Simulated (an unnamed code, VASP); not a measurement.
## One calculation of RbNbTe2, two programs

```
Rb Nb Te
1.0
     3.89312    0.00000    0.00000
    -1.94656    3.37154    0.00000
     0.00000    0.00000    9.11565
Rb Nb Te
1 1 2
Direct
  0.33333 0.66667 0.50000
  0.33333 0.66667 0.00000
  0.66667 0.33333 0.19098
  0.66667 0.33333 0.80902
```

Alike in both runs: functional PBE; k mesh 9 × 9 × 4; occupations gaussian, width 0.02 eV; no spin polarisation.

The unnamed code relaxed the structure, and its values are those at the end. VASP's run is a single point on that final structure, the one shown.

|  | VASP | unnamed code |
| --- | --- | --- |
| version | VASP 6.6.1 | unnamed code |
| potentials or method | VASP PAW PBE potentials, release 64 (Rb_sv, Nb_sv, Te) | scalar-relativistic, plane waves, PAW |
| plane-wave cutoff (eV) | 520 | 420 |
| valence electrons in the cell | 34 | 54 |

|  | VASP | unnamed code | unnamed code less VASP |
| --- | --- | --- | --- |
| gap on the k mesh at the Fermi level (eV) | 0.59 | 0.59 | +0.001 |
| least direct gap on the mesh (eV) | 0.76 | 0.76 | +0.001 |
| pressure (GPa) | 0.0 | 0.0 | +0.04 |
| rms of the force components (eV/Å) | 0.006 | 0.000 | -0.0062 |

The functional is the same, so the differences come from potentials, cutoffs and numerics. VASP's potentials hold 34 valence electrons a cell and the unnamed code's 54, so a difference there can come from the potentials and not from the codes.

Spin-orbit coupling is off throughout.

Cost of the runs:

|  | unnamed code | VASP |
| --- | --- | --- |
| wall time | 65 s | not given |
| run on | 1 thread | 1 core |
| processor | Arm Neoverse V1 | Intel Xeon 6975P-C (Granite Rapids) |
| launch command | `dft run input.yaml --threads 1 --pin off --max-ram 2048MiB --backend cpu --events-out ev --progress --plain --runs-dir out` | `mpirun -np 1 vasp_std > vasp.out` |

Each run was timed once on a host shared with other jobs, which can slow it. The unnamed code's time covers its whole relaxation, of 4 steps. The unnamed code was a development build. These times show the scale of the cost.
